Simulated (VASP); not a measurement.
# CuF (P6_3/mmc) in VASP: a series of runs, part 3 of 3

VASP 6.6.1. Earlier steps stand in the parts before.

### Step 6. Single point, LDA

This run uses another cell than the first one, of 12.56 Å³/atom.

INCAR

```
PREC = Accurate
ENCUT = 1350
EDIFF = 1E-6
ISMEAR = -1
SIGMA = 0.02
LREAL = False
LASPH = True
NELM = 120
ALGO = Normal
ISIF = 2
LWAVE = False
LCHARG = False
GGA = CA
NBANDS = 34
GGA_COMPAT = False
```

KPOINTS

```
Automatic mesh
0
Gamma
  12 12 4
```

POSCAR

```
CuF
1.0
    3.4354305349      0.0000000000      0.0000000000
   -1.7177152674      2.9751701161      0.0000000000
    0.0000000000      0.0000000000      4.9135756032
Cu F
2 2
Direct
    0.3333333333      0.6666666667      0.2500000000
    0.6666666667      0.3333333333      0.7500000000
    0.6666666667      0.3333333333      0.2500000000
    0.3333333333      0.6666666667      0.7500000000
```

Potentials or basis: VASP PAW LDA potentials, release 64 (Cu_sv_GW, F_h).

Run with:

```sh
$ cat potpaw_LDA.64/Cu_sv_GW/POTCAR potpaw_LDA.64/F_h/POTCAR > POTCAR
$ mpirun -np 1 vasp_std > vasp.out
```

OUTCAR:

```text
PREC = Accurate
   ENCUT = 1350
   EDIFF = 1E-6
   ISMEAR = -1
   LREAL = False
   LASPH = True
   NELM = 120
   ISIF = 2
   GGA = CA

 ion  position               nearest neighbor table
   1  0.333  0.667  0.250-   3 1.98   3 1.98   3 1.98
   2  0.667  0.333  0.750-   4 1.98   4 1.98   4 1.98
   3  0.667  0.333  0.250-   1 1.98   1 1.98   1 1.98
   4  0.333  0.667  0.750-   2 1.98   2 1.98   2 1.98

  LATTYP: Found a hexagonal cell.
 ALAT       =     3.4354305349
 C/A-ratio  =     1.4302648688

  Lattice vectors:

 A1 = (   3.4354305349,   0.0000000000,   0.0000000000)
 A2 = (  -1.7177152674,   2.9751701161,   0.0000000000)
 A3 = (   0.0000000000,   0.0000000000,   4.9135756032)

Analysis of symmetry for initial positions (statically):
=====================================================================
 Subroutine PRICEL returns:
 Original cell was already a primitive cell.

 Routine SETGRP: Setting up the symmetry group for a
 hexagonal supercell.

 Subroutine GETGRP returns: Found 24 space group operations
 (whereof 12 operations were pure point group operations)
 out of a pool of 24 trial point group operations.

The static configuration has the point symmetry D_3d.
 The point group associated with its full space group is D_6h.

Analysis of symmetry for dynamics (positions and initial velocities):
=====================================================================
 Subroutine PRICEL returns:
 Original cell was already a primitive cell.

 Routine SETGRP: Setting up the symmetry group for a
 hexagonal supercell.

 Subroutine GETGRP returns: Found 24 space group operations
 (whereof 12 operations were pure point group operations)
 out of a pool of 24 trial point group operations.

The dynamic configuration has the point symmetry D_3d.
 The point group associated with its full space group is D_6h.

 Subroutine INISYM returns: Found 24 space group operations
 (whereof 12 operations are pure point group operations),
 and found     1 'primitive' translations

----------------------------------------------------------------------------------------

                                     Primitive cell

  volume of cell :      50.2216

  direct lattice vectors                    reciprocal lattice vectors
     3.435430535  0.000000000  0.000000000     0.291084331  0.168057617  0.000000000
    -1.717715267  2.975170116  0.000000000     0.000000000  0.336115234  0.000000000
     0.000000000  0.000000000  4.913575603     0.000000000  0.000000000  0.203517780

  length of vectors
     3.435430535  3.435430535  4.913575603     0.336115234  0.336115234  0.203517780

  position of ions in fractional coordinates (direct lattice)
     0.333333333  0.666666667  0.250000000
     0.666666667  0.333333333  0.750000000
     0.666666667  0.333333333  0.250000000
     0.333333333  0.666666667  0.750000000

  ion indices of the primitive-cell ions
   primitive index   ion index
                 1           1
                 2           2
                 3           3
                 4           4

----------------------------------------------------------------------------------------

 KPOINTS: Automatic mesh

Automatic generation of k-mesh.
 Grid dimensions read from file:
 generate k-points for:   12   12    4

 Generating k-lattice:

  Cartesian coordinates                     Fractional coordinates (reciprocal lattice)
     0.024257028  0.014004801  0.000000000     0.083333333  0.000000000  0.000000000
     0.000000000  0.028009603  0.000000000     0.000000000  0.083333333  0.000000000
     0.000000000  0.000000000  0.050879445     0.000000000  0.000000000  0.250000000

  Length of vectors
     0.028009603  0.028009603  0.050879445

  Shift w.r.t. Gamma in fractional coordinates (k-lattice)
     0.000000000  0.000000000  0.000000000

 Subroutine IBZKPT returns following result:
 ===========================================

 Found     57 irreducible k-points:

 Following reciprocal coordinates:
            Coordinates               Weight
  0.000000  0.000000  0.000000      1.000000
  0.083333  0.000000  0.000000      6.000000
  0.166667  0.000000  0.000000      6.000000
  0.250000  0.000000  0.000000      6.000000
  0.333333  0.000000  0.000000      6.000000
  0.416667  0.000000  0.000000      6.000000
[... 16 lines left out ...]
  0.250000  0.000000  0.250000     12.000000
  0.333333  0.000000  0.250000     12.000000
 [... further k-points ...]
   k-points           NKPTS =     57   k-points in BZ     NKDIM =     57   number of bands    NBANDS=     34
   number of dos      NEDOS =    301   number of ions     NIONS =      4
   total plane-waves  NPLWV = 105840
   dimension x,y,z NGX =    42 NGY =   42 NGZ =   60
   dimension x,y,z NGXF=    84 NGYF=   84 NGZF=  120
   ions per type =               2   2
   NGX,Y,Z   is equivalent  to a cutoff of  20.32, 20.32, 20.30 a.u.
   NGXF,Y,Z  is equivalent  to a cutoff of  40.65, 40.65, 40.60 a.u.
 SYSTEM =  unknown system
   PREC   = accura    normal or accurate (medium, high low for compatibility)
   ISTART =      0    job   : 0-new  1-cont  2-samecut
   ICHARG =      2    charge: 1-file 2-atom 10-const
   ISPIN  =      1    spin polarized calculation?
   LNONCOLLINEAR =      F non collinear calculations
   LSORBIT =      F    spin-orbit coupling
   LASPH  =      T    aspherical Exc in radial PAW
   ENCUT  = 1350.0 eV  99.22 Ry    9.96 a.u.  10.29 10.29 14.72*2*pi/ulx,y,z
   NELM   =    120;   NELMIN=  2; NELMDL= -5     # of ELM steps
   EDIFF  = 0.1E-05   stopping-criterion for ELM
   LREAL  =      F    real-space projection
   EDIFFG = 0.1E-04   stopping-criterion for IOM
   NSW    =      0    number of steps for IOM
   IBRION =     -1    ionic relax: 0-MD 1-quasi-New 2-CG
   NFREE  =      0    steps in history (QN), initial steepest desc. (CG)
   ISIF   =      2    stress and relaxation
   ISYM   =      2    0-nonsym 1-usesym 2-fastsym
   POTIM  = 0.5000    time-step for ionic-motion
   TEBEG  =    0.0;   TEEND  =   0.0 temperature during run
   PSTRESS=    0.0 pullay stress
   NELECT =      52.0000    total number of electrons
   NUPDOWN=      -1.0000    fix difference up-down
   EMIN   =  10.00;   EMAX   =-10.00  energy-range for DOS
   EFERMI =   0.00;   METHOD = LEGACY
   ISMEAR =    -1;   SIGMA  =   0.02  broadening in eV -4-tet -1-fermi 0-gaus
   EFERMI_NEDOS =   21; number of points for ismear=-14 and -15
   IALGO  =     38    algorithm
   IMIX   =      4    mixing-type and parameters
     AMIX     =   0.40;   BMIX     =  1.00
     AMIX_MAG =   1.60;   BMIX_MAG =  1.00
  volume/ion in A,a.u.               =      12.56        84.73
  Fermi-wavevector in a.u.,A,eV,Ry     =   1.656199  3.129761 37.320695  2.742994
  Thomas-Fermi vector in A             =   2.744164
   LORBIT       =      0    0 simple, 1 ext, 2 COOP (PROOUT), +10 PAW based schemes
   GGA     = CA    functional components
   LHFCALC =     F    Hartree Fock is set to
   AEXX    =    0.0000 exact exchange contribution
   IVDW    =     0    specifies the selected vdW correction
   LEPSILON=     F    determine dielectric tensor
   LRPA    =     F    only Hartree local field effects (RPA)
 non-spin polarized calculation
  energy-cutoff  :     1350.00
  volume of cell :       50.22
 maximum number of plane-waves:      5680
 NGX is ok and might be reduce to    42

 number of electron      51.9999995 magnetization

 Free energy of the ion-electron system (eV)
  ---------------------------------------------------
  ext. energy  EPLUGINS =         0.00000000
  ---------------------------------------------------
  free energy    TOTEN  =       -17.24863620 eV

  energy without entropy =      -17.24384203  energy(sigma->0) =      -17.24623912

 E-fermi :   3.8647     XC(G=0): -11.3782

 val. band max:        3.8615614787   @ k =   0.0833   0.0000   0.0000
 cond. band min:       3.8797452824   @ k =   0.0000   0.0000   0.0000
 fundamental gap:      0.0181838037
 Fermi energy:         3.8646829167

 k-point     1 :       0.0000    0.0000    0.0000
  band No.  band energies     occupation
      1    -105.9030      2.00000
      2    -105.9024      2.00000
      3     -63.9513      2.00000
      4     -63.9441      2.00000
      5     -63.9124      2.00000
      6     -63.9124      2.00000
[... 877 lines left out ...]
     33      14.9851      0.00000
     34      17.3033      0.00000

 [... further k-points ...]

------------------------ aborting loop because EDIFF is reached ----------------------------------------

  FORCE on cell =-STRESS in cart. coord.  units (eV):
  Direction    XX          YY          ZZ          XY          YZ          ZX
  --------------------------------------------------------------------------------------
  -------------------------------------------------------------------------------------
  Total        0.0199434      0.0199434     -0.1257776      0.0000000      0.0000000      0.0000000
  in kB        0.6362365      0.6362365     -4.0125774      0.0000000      0.0000000      0.0000000
  external PRESSURE =      -0.9133681 kB  Pullay stress =       0.0000000 kB

 VOLUME and BASIS-vectors are now :
 -----------------------------------------------------------------------------
  energy-cutoff  :     1350.00
  volume of cell :       50.22
      direct lattice vectors                 reciprocal lattice vectors
     3.435430535  0.000000000  0.000000000     0.291084331  0.168057617  0.000000000
    -1.717715267  2.975170116  0.000000000     0.000000000  0.336115234  0.000000000
     0.000000000  0.000000000  4.913575603     0.000000000  0.000000000  0.203517780

 POSITION                                       TOTAL-FORCE (eV/Angst)
 -----------------------------------------------------------------------------------
     -0.00000      1.98345      1.22839        -0.000000      0.000000      0.000000
      1.71772      0.99172      3.68518         0.000000     -0.000000      0.000000
      1.71772      0.99172      1.22839        -0.000000     -0.000000      0.000000
     -0.00000      1.98345      3.68518        -0.000000      0.000000      0.000000
 -----------------------------------------------------------------------------------
    total drift:                               -0.000001      0.000001     -0.000000

  FREE ENERGIE OF THE ION-ELECTRON SYSTEM (eV)
  ---------------------------------------------------
  free  energy   TOTEN  =       -17.2486362024 eV

  energy  without entropy=      -17.2438420332  energy(sigma->0) =      -17.24623912
```

stdout:

```text
POSCAR found type information on POSCAR CuF
 POSCAR found :  2 types and       4 ions
 scaLAPACK will be used
 LDA part: xc-table for (Slater(with rela. corr.)+CA(PZ))
 , standard interpolation
 POSCAR, INCAR and KPOINTS ok, starting setup
 FFT: planning ... GRIDC
 FFT: planning ... GRID_SOFT
 FFT: planning ... GRID
 WAVECAR not read
 entering main loop
```

Wall time 5.9 min (1 thread of AMD EPYC 7R13 (Zen 3), shared host); peak memory 0.5 GiB.

Results:

```yaml
Free_energy: -17.2486 eV
Pressure: -0.1 GPa
Band_gap_on_the_k_mesh: zero (bands 26 and 27 overlap by 0.06 eV)
```

Stress tensor (GPa, compression positive):
```
 0.06  0.00  0.00
 0.00  0.06  0.00
 0.00  0.00 -0.40
```

Caveat: semilocal functionals underestimate gaps, and a narrow one can read as zero.

### Step 7. Summary

| task | level | potentials or basis | cell | k mesh | cutoff (eV) | gap on the mesh (eV) | pressure (GPa) | relaxed volume (Å³/atom) |
| --- | --- | --- | --- | --- | --- | --- | --- | --- |
| relaxation of cell and atoms | PBE | VASP PAW PBE potentials, release 64 (Cu, F) | relaxed from a = 2.947, b = 2.947, c = 3.683 Å, angles 90.0, 90.0, 120.0°, 4 atoms | 12 × 12 × 6 | 600 | none | 0.0 | 12.72 |
| single point | r2SCAN | VASP PAW PBE potentials, release 64 (Cu, F) | a = 3.509, b = 3.509, c = 5.083 Å, angles 90.0, 90.0, 120.0°, 4 atoms | 12 × 12 × 6 | 520 | none | 0.2 | - |
| relaxation of cell and atoms | PBEsol | VASP PAW PBE potentials, release 64 (Cu, F) | relaxed from a = 3.536, b = 3.536, c = 5.515 Å, angles 90.0, 90.0, 120.0°, 4 atoms | 12 × 12 × 4 | 600 | none | 0.0 | 13.39 |
| relaxation of cell and atoms | LDA | VASP PAW LDA potentials, release 64 (Cu, F) | relaxed from a = 3.536, b = 3.536, c = 5.515 Å, angles 90.0, 90.0, 120.0°, 4 atoms | 12 × 12 × 4 | 600 | none | 0.0 | 12.52 |
| single point | LDA | VASP PAW LDA potentials, release 64 (Cu_sv_GW, F_h) | a = 3.435, b = 3.435, c = 4.914 Å, angles 90.0, 90.0, 120.0°, 4 atoms | 12 × 12 × 4 | 1350 | none | -0.1 | - |

Alike in all rows: no spin polarisation; smearing fermi-dirac 0.02 eV.

Caveats: semilocal functionals underestimate gaps, and a narrow one can read as zero; the volume moved by over 15 % at a fixed basis, so the end points are rough (at least some runs); the PAW data sets were made with another functional, which shifts forces and pressure a little (at least some runs).

Total energies depend on the potentials used, so only differences within one code and one set of settings carry meaning.
